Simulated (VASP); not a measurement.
# PtSO (P3m1) in VASP: a series of runs, part 2 of 2

VASP 6.6.1.

**4. Single point, PBE**

This run uses another cell than the first one, of 14.49 Å³/atom, 0.901 times its volume.

Input file INCAR:

```
SYSTEM = PtSO
ALGO     = Normal         ! electronic algorithm
EDIFF    = 1E-6           ! SCF threshold, eV
ENCUT    = 520            ! plane-wave cutoff, eV
GGA      = PE             ! functional
ISIF     = 2              ! what is computed and relaxed
ISMEAR   = 0              ! smearing method
LASPH    = .True.         ! aspherical terms in the spheres
LCHARG   = .False.        ! write CHGCAR
LREAL    = .False.        ! projectors in reciprocal space
LWAVE    = .False.        ! write WAVECAR
NBANDS   = 18             ! bands
NELM     = 100            ! most SCF steps
PREC     = Accurate       ! precision mode
SIGMA    = 0.1            ! smearing width, eV
```

Input file KPOINTS:

```
k-points
0
Gamma
  6 6 4
  0 0 0
```

Input file POSCAR:

```
PtSO
1.0
    3.2418094861      0.0000000000      0.0000000000
   -1.6209047430      2.8074893691      0.0000000000
    0.0000000000      0.0000000000      4.7770181828
Pt S O
1 1 1
Direct
    0.3333333333      0.6666666667      0.0080690000
    0.6666666667      0.3333333333      0.2302610000
    0.0000000000      0.0000000000      0.7616700000
```

Potentials or basis: VASP PAW PBE potentials, release 64 (Pt, S, O).

Run with:

```bash
> cat potpaw_PBE.64/Pt/POTCAR potpaw_PBE.64/S/POTCAR potpaw_PBE.64/O/POTCAR > POTCAR
> mpirun -np 1 vasp_std > vasp.out
```

OUTCAR:

```text
SYSTEM = PtSO
   EDIFF = 1E-6
   ENCUT = 520
   GGA = PE
   ISIF = 2
   ISMEAR = 0
   LASPH = .True.
   LREAL = .False.
   NELM = 100
   PREC = Accurate

 ion  position               nearest neighbor table
   1  0.333  0.667  0.008-   2 2.15   2 2.15   2 2.15   3 2.21   3 2.21   3 2.21
   2  0.667  0.333  0.230-   1 2.15   1 2.15   1 2.15
   3  0.000  0.000  0.762-   1 2.21   1 2.21   1 2.21

  LATTYP: Found a hexagonal cell.
 ALAT       =     3.2418094861
 C/A-ratio  =     1.4735653663

  Lattice vectors:

 A1 = (   3.2418094861,   0.0000000000,   0.0000000000)
 A2 = (  -1.6209047430,   2.8074893691,   0.0000000000)
 A3 = (   0.0000000000,   0.0000000000,   4.7770181828)

Analysis of symmetry for initial positions (statically):
=====================================================================
 Subroutine PRICEL returns:
 Original cell was already a primitive cell.

 Routine SETGRP: Setting up the symmetry group for a
 hexagonal supercell.

 Subroutine GETGRP returns: Found  6 space group operations
 (whereof  6 operations were pure point group operations)
 out of a pool of 24 trial point group operations.

The static configuration has the point symmetry C_3v.
[... 161 lines left out ...]

 E-fermi :   6.7802     XC(G=0): -10.9897

 val. band max:        6.3198738253   @ k =   0.0000   0.1667   0.2500
 cond. band min:       7.4036476917   @ k =   0.3333   0.3333   0.0000
 fundamental gap:      1.0837738664
 Fermi energy:         6.7801766686

 k-point     1 :       0.0000    0.0000    0.0000
  band No.  band energies     occupation
      1     -11.6131      2.00000
      2      -8.4498      2.00000
      3      -1.0350      2.00000
      4      -1.0285      2.00000
      5      -1.0285      2.00000
      6       2.4410      2.00000
[... 481 lines left out ...]
      5       0.2623      2.00000
      6       1.5296      2.00000
[... 10 lines left out ...]
     17      18.2953      0.00000
     18      18.5118      0.00000

------------------------ aborting loop because EDIFF is reached ----------------------------------------

  FORCE on cell =-STRESS in cart. coord.  units (eV):
  Direction    XX          YY          ZZ          XY          YZ          ZX
  --------------------------------------------------------------------------------------
  -------------------------------------------------------------------------------------
  Total        7.0594375      7.0594375      3.4417190      0.0000000      0.0000000      0.0000000
  in kB      260.1466124    260.1466124    126.8304383      0.0000000      0.0000000      0.0000000
  external PRESSURE =     215.7078877 kB  Pullay stress =       0.0000000 kB

 VOLUME and BASIS-vectors are now :
 -----------------------------------------------------------------------------
  energy-cutoff  :      520.00
  volume of cell :       43.48
      direct lattice vectors                 reciprocal lattice vectors
     3.241809486  0.000000000  0.000000000     0.308469700  0.178095064  0.000000000
    -1.620904743  2.807489369  0.000000000     0.000000000  0.356190129  0.000000000
     0.000000000  0.000000000  4.777018183     0.000000000  0.000000000  0.209335607

 POSITION                                       TOTAL-FORCE (eV/Angst)
 -----------------------------------------------------------------------------------
     -0.00000      1.87166      0.03855         0.000000      0.000000     -5.393797
      1.62090      0.93583      1.09996        -0.000000      0.000000      4.250665
      0.00000      0.00000      3.63851        -0.000000      0.000000      1.143132
 -----------------------------------------------------------------------------------
    total drift:                               -0.000000      0.000000      0.000410

  FREE ENERGIE OF THE ION-ELECTRON SYSTEM (eV)
  ---------------------------------------------------
  free  energy   TOTEN  =       -15.6449874144 eV

  energy  without entropy=      -15.6449874144  energy(sigma->0) =      -15.64498741
```

OSZICAR:

```text
N       E                     dE             d eps       ncg     rms          rms(c)
DAV:   1     0.120587236926E+03    0.12059E+03   -0.11591E+04   864   0.115E+03
DAV:   2    -0.137514212506E+02   -0.13434E+03   -0.12995E+03  1028   0.250E+02
DAV:   3    -0.191246808077E+02   -0.53733E+01   -0.53412E+01  1120   0.520E+01
DAV:   4    -0.191679536567E+02   -0.43273E-01   -0.43246E-01  1040   0.486E+00
DAV:   5    -0.191684774869E+02   -0.52383E-03   -0.52381E-03  1064   0.531E-01    0.259E+01
DAV:   6    -0.167400879158E+02    0.24284E+01   -0.14844E+01   912   0.471E+01    0.195E+01
DAV:   7    -0.158438377296E+02    0.89625E+00   -0.15174E+01   968   0.208E+01    0.900E+00
DAV:   8    -0.156594717619E+02    0.18437E+00   -0.12134E+00  1054   0.784E+00    0.334E+00
DAV:   9    -0.156457959662E+02    0.13676E-01   -0.10851E-01   946   0.259E+00    0.901E-01
DAV:  10    -0.156449328794E+02    0.86309E-03   -0.12918E-02   950   0.746E-01    0.284E-01
DAV:  11    -0.156449650339E+02   -0.32155E-04   -0.86575E-04  1014   0.234E-01    0.133E-01
DAV:  12    -0.156449990458E+02   -0.34012E-04   -0.64420E-04  1078   0.157E-01    0.495E-02
DAV:  13    -0.156449862519E+02    0.12794E-04   -0.87893E-05  1038   0.620E-02    0.146E-02
DAV:  14    -0.156449874530E+02   -0.12011E-05   -0.55339E-06  1000   0.168E-02    0.434E-03
DAV:  15    -0.156449874144E+02    0.38628E-07   -0.96336E-07   558   0.763E-03
   1 F= -.15644987E+02 E0= -.15644987E+02  d E =-.149586E-11
```

stdout:

```text
POSCAR found type information on POSCAR PtS O
 POSCAR found :  3 types and       3 ions
 scaLAPACK will be used
 LDA part: xc-table for (Slater+PW92), standard interpolation
 POSCAR, INCAR and KPOINTS ok, starting setup
 FFT: planning ... GRIDC
 FFT: planning ... GRID_SOFT
 FFT: planning ... GRID
 WAVECAR not read
 entering main loop
```

Run time: 12 s. Hardware: 1 thread of Intel Xeon Platinum 8259CL at 2.50GHz (Skylake/Cascade Lake), shared host; peak memory 0.17 GiB.

Results:

| Property | Result |
| --- | --- |
| Free energy | -15.6450 eV |
| Pressure | 21.6 GPa |
| Largest force | 5.394 eV/Å |
| Band gap on the k mesh | 1.08 eV, indirect (least direct gap 1.72 eV) |

Forces on the atoms (eV/Å):
```
Pt   0.000  0.000 -5.394
S    0.000  0.000  4.251
O    0.000  0.000  1.143
```

Levels at points of the mesh, in eV from the valence-band top:
```csv
k point,band 9,band 10,band 11,band 12,band 13,band 14
"(0.00, 0.00, 0.00)",-1.31,-1.31,-0.26,3.35,3.35,4.97
"(0.50, 0.00, 0.00)",-2.78,-2.73,-1.87,1.92,3.08,6.79
"(0.00, 0.00, 0.50)",-1.43,-1.43,-0.71,3.61,3.61,7.03
"(0.50, 0.00, 0.50)",-2.52,-2.26,-1.38,2.06,2.68,6.03
```

Caveat: spin-orbit coupling is left out, which moves the levels of the heavy elements; forces of over 1 eV/Å act on the atoms, so gaps and moduli don't describe the material at rest. A k mesh can miss the band edges.

**5. Single point, PBE**

Input file INCAR:

```
PREC = Accurate ; ENCUT = 520
EDIFF = 1E-6 ; ISMEAR = 0
SIGMA = 0.01 ; LREAL = F
LASPH = T ; NELM = 100
ALGO = Normal ; ISIF = 2
LWAVE = F ; LCHARG = T
GGA = PE ; LELF = T
LVHAR = T ; NBANDS = 18
```

Input file KPOINTS:

```
regular mesh
0
Gamma
  9 9 6
```

Input file POSCAR:

```
PtSO
1.0
    3.3771834377      0.0000000000      0.0000000000
   -1.6885917188      2.9247266503      0.0000000000
    0.0000000000      0.0000000000      4.8832542598
Pt S O
1 1 1
Direct
    0.3333333333      0.6666666667     -0.0140045520
    0.6666666667      0.3333333333      0.2314019565
    0.0000000000      0.0000000000      0.7826025955
```

Potentials or basis: VASP PAW PBE potentials, release 64 (Pt, S, O).

Run with:

```bash
> cat potpaw_PBE.64/Pt/POTCAR potpaw_PBE.64/S/POTCAR potpaw_PBE.64/O/POTCAR > POTCAR
> mpirun -np 1 vasp_std > vasp.out
```

OUTCAR:

```text
PREC = Accurate
   ENCUT = 520
   EDIFF = 1E-6
   ISMEAR = 0
   LREAL = F
   LASPH = T
   NELM = 100
   ISIF = 2
   GGA = PE

 ion  position               nearest neighbor table
   1  0.333  0.667  0.986-   3 2.19   3 2.19   3 2.19   2 2.29   2 2.29   2 2.29
   2  0.667  0.333  0.231-   1 2.29   1 2.29   1 2.29
   3  0.000  0.000  0.783-   1 2.19   1 2.19   1 2.19

  LATTYP: Found a hexagonal cell.
 ALAT       =     3.3771834377
 C/A-ratio  =     1.4459546986

  Lattice vectors:

 A1 = (   3.3771834377,   0.0000000000,   0.0000000000)
 A2 = (  -1.6885917188,   2.9247266503,   0.0000000000)
 A3 = (   0.0000000000,   0.0000000000,   4.8832542598)

Analysis of symmetry for initial positions (statically):
=====================================================================
 Subroutine PRICEL returns:
 Original cell was already a primitive cell.

 Routine SETGRP: Setting up the symmetry group for a
 hexagonal supercell.

 Subroutine GETGRP returns: Found  6 space group operations
 (whereof  6 operations were pure point group operations)
 out of a pool of 24 trial point group operations.

The static configuration has the point symmetry C_3v.

Analysis of symmetry for dynamics (positions and initial velocities):
=====================================================================
 Subroutine PRICEL returns:
 Original cell was already a primitive cell.

 Routine SETGRP: Setting up the symmetry group for a
 hexagonal supercell.

 Subroutine GETGRP returns: Found  6 space group operations
 (whereof  6 operations were pure point group operations)
 out of a pool of 24 trial point group operations.

The dynamic configuration has the point symmetry C_3v.

 Subroutine INISYM returns: Found  6 space group operations
[... 108 lines left out ...]
   TEBEG  =    0.0;   TEEND  =   0.0 temperature during run
   PSTRESS=    0.0 pullay stress
   NELECT =      22.0000    total number of electrons
   NUPDOWN=      -1.0000    fix difference up-down
   EMIN   =  10.00;   EMAX   =-10.00  energy-range for DOS
   EFERMI =   0.00;   METHOD = LEGACY
   ISMEAR =     0;   SIGMA  =   0.01  broadening in eV -4-tet -1-fermi 0-gaus
   EFERMI_NEDOS =   21; number of points for ismear=-14 and -15
   IALGO  =     38    algorithm
   IMIX   =      4    mixing-type and parameters
     AMIX     =   0.40;   BMIX     =  1.00
     AMIX_MAG =   1.60;   BMIX_MAG =  1.00
  volume/ion in A,a.u.               =      16.08       108.50
  Fermi-wavevector in a.u.,A,eV,Ry     =   1.260180  2.381395 21.606787  1.588054
  Thomas-Fermi vector in A             =   2.393703
   LORBIT       =      0    0 simple, 1 ext, 2 COOP (PROOUT), +10 PAW based schemes
   GGA     = PE    functional components
   LHFCALC =     F    Hartree Fock is set to
   AEXX    =    0.0000 exact exchange contribution
   IVDW    =     0    specifies the selected vdW correction
   LEPSILON=     F    determine dielectric tensor
   LRPA    =     F    only Hartree local field effects (RPA)
 non-spin polarized calculation
 Gauss-broadening in eV      SIGMA  =   0.01
  energy-cutoff  :      520.00
  volume of cell :       48.23
 maximum number of plane-waves:      1314
 NGX is ok and might be reduce to    28
   NGX = 13   NGY = 13   NGZ = 19

 number of electron      21.9999996 magnetization

 Free energy of the ion-electron system (eV)
  ---------------------------------------------------
  ext. energy  EPLUGINS =         0.00000000
  ---------------------------------------------------
  free energy    TOTEN  =       -16.27948340 eV

  energy without entropy =      -16.27948340  energy(sigma->0) =      -16.27948340

 E-fermi :   4.9492     XC(G=0): -10.4522

 val. band max:        4.8953003319   @ k =   0.1111   0.1111   0.5000
 cond. band min:       5.8234751067   @ k =   0.3333   0.3333   0.0000
 fundamental gap:      0.9281747748
 Fermi energy:         4.9491959715

 k-point     1 :       0.0000    0.0000    0.0000
  band No.  band energies     occupation
      1     -12.6861      2.00000
      2      -8.8529      2.00000
      3      -1.3704      2.00000
      4      -1.3704      2.00000
      5      -1.2779      2.00000
      6       1.8670      2.00000
[... 481 lines left out ...]
      5      -0.3209      2.00000
      6       0.4595      2.00000
[... 10 lines left out ...]
     17      15.6216      0.00000
     18      16.9736      0.00000

 [... further k-points ...]
[... 5 lines left out ...]
  --------------------------------------------------------------------------------------
  -------------------------------------------------------------------------------------
  Total       -0.0803565     -0.0803565     -0.0695591     -0.0000000      0.0000000     -0.0000000
  in kB       -2.6692077     -2.6692077     -2.3105502     -0.0000000      0.0000000     -0.0000000
  external PRESSURE =      -2.5496552 kB  Pullay stress =       0.0000000 kB

 VOLUME and BASIS-vectors are now :
 -----------------------------------------------------------------------------
  energy-cutoff  :      520.00
  volume of cell :       48.23
      direct lattice vectors                 reciprocal lattice vectors
     3.377183438  0.000000000  0.000000000     0.296104733  0.170956147  0.000000000
    -1.688591719  2.924726650  0.000000000     0.000000000  0.341912295  0.000000000
     0.000000000  0.000000000  4.883254260     0.000000000  0.000000000  0.204781473

 POSITION                                       TOTAL-FORCE (eV/Angst)
 -----------------------------------------------------------------------------------
     -0.00000      1.94982      4.81487         0.000000     -0.000000      0.035883
      1.68859      0.97491      1.12999        -0.000000      0.000000     -0.026921
      0.00000      0.00000      3.82165         0.000000      0.000000     -0.008962
 -----------------------------------------------------------------------------------
    total drift:                               -0.000000     -0.000000      0.000463

  FREE ENERGIE OF THE ION-ELECTRON SYSTEM (eV)
  ---------------------------------------------------
  free  energy   TOTEN  =       -16.2794834018 eV

  energy  without entropy=      -16.2794834018  energy(sigma->0) =      -16.27948340
```

OSZICAR:

```text
N       E                     dE             d eps       ncg     rms          rms(c)
DAV:   1     0.116229622307E+03    0.11623E+03   -0.11408E+04  2232   0.113E+03
DAV:   2    -0.139294709664E+02   -0.13016E+03   -0.12606E+03  2656   0.242E+02
DAV:   3    -0.195088383671E+02   -0.55794E+01   -0.55404E+01  2698   0.522E+01
DAV:   4    -0.195553853915E+02   -0.46547E-01   -0.46526E-01  2768   0.513E+00
DAV:   5    -0.195559786213E+02   -0.59323E-03   -0.59320E-03  2752   0.555E-01    0.210E+01
DAV:   6    -0.174199109863E+02    0.21361E+01   -0.13957E+01  2376   0.444E+01    0.166E+01
DAV:   7    -0.164445883314E+02    0.97532E+00   -0.14244E+01  2556   0.207E+01    0.738E+00
DAV:   8    -0.163051992080E+02    0.13939E+00   -0.12648E+00  2834   0.741E+00    0.299E+00
DAV:   9    -0.162812855268E+02    0.23914E-01   -0.13619E-01  2460   0.299E+00    0.110E+00
DAV:  10    -0.162796517626E+02    0.16338E-02   -0.15570E-02  2560   0.827E-01    0.400E-01
DAV:  11    -0.162794862766E+02    0.16549E-03   -0.13632E-03  2630   0.293E-01    0.151E-01
DAV:  12    -0.162794896735E+02   -0.33969E-05   -0.85748E-04  2874   0.176E-01    0.483E-02
DAV:  13    -0.162794815280E+02    0.81455E-05   -0.10740E-04  2670   0.684E-02    0.163E-02
DAV:  14    -0.162794833365E+02   -0.18086E-05   -0.66199E-06  2440   0.182E-02    0.509E-03
DAV:  15    -0.162794834018E+02   -0.65306E-07   -0.67007E-07  1486   0.739E-03
   1 F= -.16279483E+02 E0= -.16279483E+02  d E =-.169009E-16
```

Run time: 44 s. Hardware: 1 thread of Intel Xeon Platinum 8259CL at 2.50GHz (Skylake/Cascade Lake), shared host; peak memory 0.21 GiB.

What came out:

- Free energy: -16.2795 eV
- Pressure: -0.3 GPa
- Largest force: 0.036 eV/Å
- Band gap on the k mesh: 0.93 eV, indirect (least direct gap 1.50 eV)

Forces on the atoms (eV/Å):
```
Pt   0.000  0.000  0.036
S    0.000  0.000 -0.027
O    0.000  0.000 -0.009
```

Caveat: spin-orbit coupling is left out, which moves the levels of the heavy elements. A k mesh can miss the band edges.

**6. Overview**

```tsv
task	cell	k mesh	cutoff (eV)	smearing	gap on the mesh (eV)	pressure (GPa)	largest force (eV/Å)
single point	a = 3.377, b = 3.377, c = 4.883 Å, angles 90.0, 90.0, 120.0°, 3 atoms	9 × 9 × 6	520	gaussian 0.01 eV	0.93	-0.3	0.04
relaxation of cell and atoms	relaxed from a = 3.377, b = 3.377, c = 4.874 Å, angles 90.0, 90.0, 120.0°, 3 atoms	9 × 9 × 6	600	gaussian 0.01 eV	0.91	0.0	-
single point	a = 3.242, b = 3.242, c = 4.777 Å, angles 90.0, 90.0, 120.0°, 3 atoms	6 × 6 × 4	520	gaussian 0.1 eV	1.08	21.6	5.39
```

Alike in all rows: level PBE; potentials or basis VASP PAW PBE potentials, release 64 (Pt, S, O); no spin polarisation.

Caveats: spin-orbit coupling is left out, which moves the levels of the heavy elements; forces of over 1 eV/Å act on the atoms, so gaps and moduli don't describe the material at rest (some runs).

Absolute energies hang on the potentials; compare differences alone.
